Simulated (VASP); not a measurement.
# Rh in VASP: single point with PBEsol

Aim: the single point of Rh with PBEsol.

Everything below comes from runs of VASP 6.6.1. Logs are shortened: lines on timing, memory, paths and dates and some standing lists are left out, and cuts for length are marked.

### Step 1. The cell of the first run

The cell holds a slab with vacuum, 7 atoms: a = 2.673 Å, b = 2.673 Å, c = 37.093 Å, α = 90.00°, β = 90.00°, γ = 60.00°.

### Step 2. Single point, PBEsol

Input file INCAR:

```
SYSTEM = Rh
PREC     = Accurate       ! precision mode
ENCUT    = 400            ! plane-wave cutoff, eV
EDIFF    = 1E-6           ! SCF threshold, eV
ISMEAR   = 1              ! smearing method
SIGMA    = 0.1            ! smearing width, eV
LREAL    = .False.        ! projectors in reciprocal space
LASPH    = .True.         ! aspherical terms in the spheres
NELM     = 120            ! most SCF steps
ALGO     = Normal         ! electronic algorithm
ISIF     = 2              ! what is computed and relaxed
LWAVE    = .False.        ! write WAVECAR
LCHARG   = .True.         ! write CHGCAR
LDIPOL   = .True.       
IDIPOL   = 3            
DIPOL    = 0.5 0.5 0.500
GGA      = PS             ! functional
LELF     = .True.         ! ELF
LVHAR    = .True.       
LVACPOTAV= .True.       
NBANDS   = 62             ! bands
GGA_COMPAT= .False.      
NELMDL   = -8
```

Input file KPOINTS:

```
Automatic mesh
0
Gamma
  14 14 1
  0 0 0
```

Input file POSCAR:

```
Rh
1.0
    2.6725144170      0.0000000000      0.0000000000
    1.3362572090      2.3144653770      0.0000000000
    0.0000000000      0.0000000000     37.0925933040
Rh
7
Direct
    0.0000000000      0.0000000000      0.3235147217
    0.3333333333      0.3333333333      0.3823431478
    0.6666666667      0.6666666667      0.4411715739
    0.0000000000      0.0000000000      0.5000000000
    0.3333333333      0.3333333333      0.5588284261
    0.6666666667      0.6666666667      0.6176568522
    0.0000000000      0.0000000000      0.6764852783
```

Potentials or basis: VASP PAW PBE potentials, release 64 (Rh_pv).

The run is started by

```bash
> cat potpaw_PBE.64/Rh_pv/POTCAR > POTCAR
> mpirun -np 1 vasp_std > vasp.out
```

OUTCAR:

```text
SYSTEM = Rh
   PREC = Accurate
   ENCUT = 400
   EDIFF = 1E-6
   ISMEAR = 1
   LREAL = .False.
   LASPH = .True.
   NELM = 120
   ISIF = 2
   GGA = PS
   NELMDL = -8

 ion  position               nearest neighbor table
   1  0.000  0.000  0.324-   2 2.67   2 2.67   2 2.67
   2  0.333  0.333  0.382-   3 2.67   3 2.67   1 2.67   1 2.67   1 2.67   3 2.67
   3  0.667  0.667  0.441-   2 2.67   2 2.67   4 2.67   4 2.67   4 2.67   2 2.67
   4  0.000  0.000  0.500-   3 2.67   5 2.67   5 2.67   3 2.67   5 2.67   3 2.67
   5  0.333  0.333  0.559-   6 2.67   6 2.67   4 2.67   4 2.67   4 2.67   6 2.67
   6  0.667  0.667  0.618-   5 2.67   5 2.67   7 2.67   7 2.67   7 2.67   5 2.67
   7  0.000  0.000  0.676-   6 2.67   6 2.67   6 2.67

  LATTYP: Found a hexagonal cell.
 ALAT       =     2.6725144172
 C/A-ratio  =    13.8792865123

  Lattice vectors:

 A1 = (  -1.3362572090,  -2.3144653770,   0.0000000000)
 A2 = (   2.6725144170,   0.0000000000,   0.0000000000)
 A3 = (   0.0000000000,   0.0000000000,  37.0925933040)

Analysis of symmetry for initial positions (statically):
=====================================================================
 Subroutine PRICEL returns:
 Original cell was already a primitive cell.

 Routine SETGRP: Setting up the symmetry group for a
 hexagonal supercell.

 Subroutine GETGRP returns: Found 12 space group operations
 (whereof 12 operations were pure point group operations)
 out of a pool of 24 trial point group operations.

The static configuration has the point symmetry D_3d.

Analysis of symmetry for dynamics (positions and initial velocities):
=====================================================================
 Subroutine PRICEL returns:
 Original cell was already a primitive cell.

 Routine SETGRP: Setting up the symmetry group for a
 hexagonal supercell.

 Subroutine GETGRP returns: Found 12 space group operations
 (whereof 12 operations were pure point group operations)
 out of a pool of 24 trial point group operations.

The dynamic configuration has the point symmetry D_3d.

 Subroutine INISYM returns: Found 12 space group operations
 (whereof 12 operations are pure point group operations),
 and found     1 'primitive' translations

----------------------------------------------------------------------------------------

                                     Primitive cell

  volume of cell :     229.4341

  direct lattice vectors                    reciprocal lattice vectors
     2.672514417  0.000000000  0.000000000     0.374179459 -0.216032612  0.000000000
     1.336257209  2.314465377  0.000000000     0.000000000  0.432065223  0.000000000
     0.000000000  0.000000000 37.092593304     0.000000000  0.000000000  0.026959560

  length of vectors
     2.672514417  2.672514417 37.092593304     0.432065223  0.432065223  0.026959560

  position of ions in fractional coordinates (direct lattice)
     0.000000000  0.000000000  0.323514722
     0.333333333  0.333333333  0.382343148
     0.666666667  0.666666667  0.441171574
     0.000000000  0.000000000  0.500000000
     0.333333333  0.333333333  0.558828426
     0.666666667  0.666666667  0.617656852
     0.000000000  0.000000000  0.676485278

  ion indices of the primitive-cell ions
   primitive index   ion index
                 1           1
                 2           2
                 3           3
                 4           4
                 5           5
                 6           6
                 7           7

----------------------------------------------------------------------------------------

 KPOINTS: Automatic mesh

Automatic generation of k-mesh.
 Grid dimensions read from file:
 generate k-points for:   14   14    1

 Generating k-lattice:

  Cartesian coordinates                     Fractional coordinates (reciprocal lattice)
     0.026727104 -0.015430901  0.000000000     0.071428571  0.000000000  0.000000000
     0.000000000  0.030861802  0.000000000     0.000000000  0.071428571  0.000000000
     0.000000000  0.000000000  0.026959560     0.000000000  0.000000000  1.000000000

  Length of vectors
     0.030861802  0.030861802  0.026959560

  Shift w.r.t. Gamma in fractional coordinates (k-lattice)
     0.000000000  0.000000000  0.000000000

 Subroutine IBZKPT returns following result:
 ===========================================

 Found     24 irreducible k-points:

 Following reciprocal coordinates:
            Coordinates               Weight
  0.000000  0.000000  0.000000      1.000000
  0.071429  0.000000  0.000000      6.000000
  0.142857 -0.000000  0.000000      6.000000
  0.214286 -0.000000  0.000000      6.000000
  0.285714 -0.000000  0.000000      6.000000
  0.357143 -0.000000  0.000000      6.000000
[... 16 lines left out ...]
 -0.428571  0.285714  0.000000      6.000000
 -0.357143  0.285714  0.000000      6.000000
   k-points           NKPTS =     24   k-points in BZ     NKDIM =     24   number of bands    NBANDS=     62
   number of dos      NEDOS =    301   number of ions     NIONS =      7
   total plane-waves  NPLWV =  81000
   dimension x,y,z NGX =    18 NGY =   18 NGZ =  250
   dimension x,y,z NGXF=    36 NGYF=   36 NGZF=  500
   ions per type =               7
   NGX,Y,Z   is equivalent  to a cutoff of  11.20, 11.20, 11.20 a.u.
   NGXF,Y,Z  is equivalent  to a cutoff of  22.39, 22.39, 22.41 a.u.
 SYSTEM =  Rh
   PREC   = accura    normal or accurate (medium, high low for compatibility)
   ISTART =      0    job   : 0-new  1-cont  2-samecut
   ICHARG =      2    charge: 1-file 2-atom 10-const
   ISPIN  =      1    spin polarized calculation?
   LNONCOLLINEAR =      F non collinear calculations
   LSORBIT =      F    spin-orbit coupling
   LASPH  =      T    aspherical Exc in radial PAW
   ENCUT  =  400.0 eV  29.40 Ry    5.42 a.u.   4.36  4.36 60.49*2*pi/ulx,y,z
   NELM   =    120;   NELMIN=  2; NELMDL= -8     # of ELM steps
   EDIFF  = 0.1E-05   stopping-criterion for ELM
   LREAL  =      F    real-space projection
[... 7 lines left out ...]
   TEBEG  =    0.0;   TEEND  =   0.0 temperature during run
   PSTRESS=    0.0 pullay stress
   NELECT =     105.0000    total number of electrons
   NUPDOWN=      -1.0000    fix difference up-down
   EMIN   =  10.00;   EMAX   =-10.00  energy-range for DOS
   EFERMI =   0.00;   METHOD = LEGACY
   ISMEAR =     1;   SIGMA  =   0.10  broadening in eV -4-tet -1-fermi 0-gaus
   EFERMI_NEDOS =   21; number of points for ismear=-14 and -15
   IALGO  =     38    algorithm
   IMIX   =      4    mixing-type and parameters
     AMIX     =   0.40;   BMIX     =  1.00
     AMIX_MAG =   1.60;   BMIX_MAG =  1.00
  volume/ion in A,a.u.               =      32.78       221.19
  Fermi-wavevector in a.u.,A,eV,Ry     =   1.261591  2.384061 21.655197  1.591612
  Thomas-Fermi vector in A             =   2.395042
   LORBIT       =      0    0 simple, 1 ext, 2 COOP (PROOUT), +10 PAW based schemes
   GGA     = PS    functional components
   LHFCALC =     F    Hartree Fock is set to
   AEXX    =    0.0000 exact exchange contribution
   IVDW    =     0    specifies the selected vdW correction
   LEPSILON=     F    determine dielectric tensor
   LRPA    =     F    only Hartree local field effects (RPA)
 non-spin polarized calculation
 Methfessel and Paxton  Order N= 1 SIGMA  =   0.10
  energy-cutoff  :      400.00
  volume of cell :      229.43
 maximum number of plane-waves:      4279
 NGX is ok and might be reduce to    18

 dipolmoment           0.000000      0.000000     -0.000000 electrons x Angstroem

 number of electron     105.0000063 magnetization

 dipolmoment           0.000000      0.000000      0.000000 electrons x Angstroem

 Free energy of the ion-electron system (eV)
  ---------------------------------------------------
  ext. energy  EPLUGINS =         0.00000000
  ---------------------------------------------------
  free energy    TOTEN  =       -55.09870333 eV

  energy without entropy =      -55.09955315  energy(sigma->0) =      -55.09898660

 E-fermi :   1.8578     XC(G=0):  -6.4398

 val. band max:        1.8562915036   @ k =  -0.4286   0.1429   0.0000
 cond. band min:       1.8588900190   @ k =   0.3571   0.1429   0.0000
 fundamental gap:      0.0025985154
 Fermi energy:         1.8578298849

 k-point     1 :       0.0000    0.0000    0.0000
  band No.  band energies     occupation
      1     -45.2624      2.00000
      2     -45.1623      2.00000
      3     -44.9589      2.00000
      4     -44.7827      2.00000
      5     -44.6132      2.00000
      6     -44.6132      2.00000
[... 54 lines left out ...]
     61       2.3931     -0.00000
     62       2.4038     -0.00000

 k-point     2 :       0.0714    0.0000    0.0000
  band No.  band energies     occupation
      1     -45.2512      2.00000
      2     -45.1548      2.00000
      3     -44.9580      2.00000
      4     -44.7893      2.00000
      5     -44.6425      2.00000
      6     -44.6363      2.00000
[... 54 lines left out ...]
     61       2.4170     -0.00000
     62       2.5538     -0.00000

 k-point     3 :       0.1429   -0.0000    0.0000
  band No.  band energies     occupation
      1     -45.2193      2.00000
      2     -45.1352      2.00000
      3     -44.9605      2.00000
      4     -44.8199      2.00000
      5     -44.7259      2.00000
      6     -44.7039      2.00000
[... 1354 lines left out ...]
     61       8.8440      0.00000
     62       9.7841      0.00000

 k-point    24 :      -0.3571    0.2857    0.0000
  band No.  band energies     occupation
      1     -45.1388      2.00000
      2     -45.1085      2.00000
      3     -45.0947      2.00000
      4     -45.0919      2.00000
      5     -45.0655      2.00000
      6     -45.0190      2.00000
[... 54 lines left out ...]
     61       9.0549      0.00000
     62       9.4935      0.00000

------------------------ aborting loop because EDIFF is reached ----------------------------------------

  FORCE on cell =-STRESS in cart. coord.  units (eV):
  Direction    XX          YY          ZZ          XY          YZ          ZX
  --------------------------------------------------------------------------------------
  -------------------------------------------------------------------------------------
  Total       -3.7582087     -3.7582087     -2.9966490     -0.0000000      0.0000000     -0.0000000
  in kB      -26.2442120    -26.2442120    -20.9261109     -0.0000000      0.0000000     -0.0000000
  external PRESSURE =     -24.4715116 kB  Pullay stress =       0.0000000 kB

 VOLUME and BASIS-vectors are now :
 -----------------------------------------------------------------------------
  energy-cutoff  :      400.00
  volume of cell :      229.43
      direct lattice vectors                 reciprocal lattice vectors
     2.672514417  0.000000000  0.000000000     0.374179459 -0.216032612  0.000000000
     1.336257209  2.314465377  0.000000000     0.000000000  0.432065223  0.000000000
     0.000000000  0.000000000 37.092593304     0.000000000  0.000000000  0.026959560

 POSITION                                       TOTAL-FORCE (eV/Angst)
 -----------------------------------------------------------------------------------
      0.00000      0.00000     12.00000         0.000000     -0.000000      0.366953
      1.33626      0.77149     14.18210         0.000000     -0.000000     -0.170508
      2.67251      1.54298     16.36420        -0.000000      0.000000     -0.255945
      0.00000      0.00000     18.54630        -0.000000      0.000000      0.000000
      1.33626      0.77149     20.72840         0.000000     -0.000000      0.255945
      2.67251      1.54298     22.91049         0.000000      0.000000      0.170508
      0.00000      0.00000     25.09259         0.000000      0.000000     -0.366953
 -----------------------------------------------------------------------------------
    total drift:                               -0.000000      0.000000      0.000000

  FREE ENERGIE OF THE ION-ELECTRON SYSTEM (eV)
  ---------------------------------------------------
  free  energy   TOTEN  =       -55.0987033332 eV

  energy  without entropy=      -55.0995531465  energy(sigma->0) =      -55.09898660

 vacuum level on the upper side and lower side of the slab         7.174         7.174
```

It took 12 min on 1 thread of Oxide Virtual Turin-like, shared host; peak memory 0.32 GiB.

Results:

```
Free energy            : -55.0987 eV
Largest force          : 0.367 eV/Å
Band gap on the k mesh : zero (an odd number of electrons rules out a gap without spin polarisation)
```

Forces on the atoms (eV/Å):
```
Rh   0.000  0.000  0.367
Rh   0.000  0.000 -0.171
Rh   0.000  0.000 -0.256
Rh   0.000  0.000  0.000
Rh   0.000  0.000  0.256
Rh   0.000  0.000  0.171
Rh   0.000  0.000 -0.367
```

Levels at points of the mesh, in eV from the Fermi level:
| k point | band 47 | band 48 | band 49 | band 50 | band 51 | band 52 | band 53 | band 54 | band 55 | band 56 |
| --- | --- | --- | --- | --- | --- | --- | --- | --- | --- | --- |
| (0.00, 0.00, 0.00) | -2.05 | -1.06 | -1.06 | -1.04 | -1.04 | -0.90 | -0.90 | -0.77 | -0.55 | -0.55 |
| (0.50, 0.00, 0.00) | 0.16 | 0.50 | 0.62 | 0.65 | 0.71 | 0.73 | 0.80 | 0.94 | 1.13 | 1.14 |

Caveat: the PAW data sets were made with another functional, which shifts forces and pressure a little.
